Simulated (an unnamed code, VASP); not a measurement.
Yb2F: VASP beside the unnamed code

```
Yb F
1.0
     0.00000    3.25850    0.00000
     3.25850    0.00000    0.00000
     1.62925    1.62925   -6.37314
Yb F
2 1
Cartesian
  1.6292 1.6292 -1.8004
  3.2585 3.2585 -4.5727
  0.0000 0.0000 0.0000
```

Alike in both runs: functional r2SCAN; k mesh 5 × 5 × 5; no spin polarisation.

The unnamed code relaxed the structure, and its values are those at the end. VASP's run is a single point on that final structure, the one shown.

```csv
,VASP,unnamed code
version,VASP 6.6.1,unnamed code
potentials or method,"VASP PAW PBE potentials, release 64 (Yb, F), cutoff 800 eV",PAW plane waves
occupations,"fermi-dirac, width 0.1 eV",fermi-dirac
valence electrons in the cell,55,55
```

```csv
,VASP,unnamed code,unnamed code less VASP
gap on the k mesh at the Fermi level (eV),none,none,-
pressure (GPa),0.1,0.0,-0.05
rms of the force components (eV/Å),0.023,0.000,-0.0231
```

VASP's potentials were made for PBE, not for r2SCAN. A gap of «none» marks a metal or a gap that the smearing closes.

The k mesh is coarse, so the values compare programs but aren't converged. Neither program's run includes spin-orbit coupling.

How long it took:

|  | VASP | unnamed code |
| --- | --- | --- |
| wall time | not given | 112 s |
| run on | 1 core | 1 thread |
| processor | Intel Xeon 8259CL | Arm Neoverse V1 |
| launch command | `mpirun -np 1 vasp_std > vasp.out` | `dft run input.yaml --threads 1 --pin off --max-ram 2560MiB --backend cpu --events-out ev --progress --plain --runs-dir out` |

Each time is that of a single run on a shared host, so it is rough. The unnamed code's time covers its whole relaxation, of 9 steps. The unnamed code was a development build.
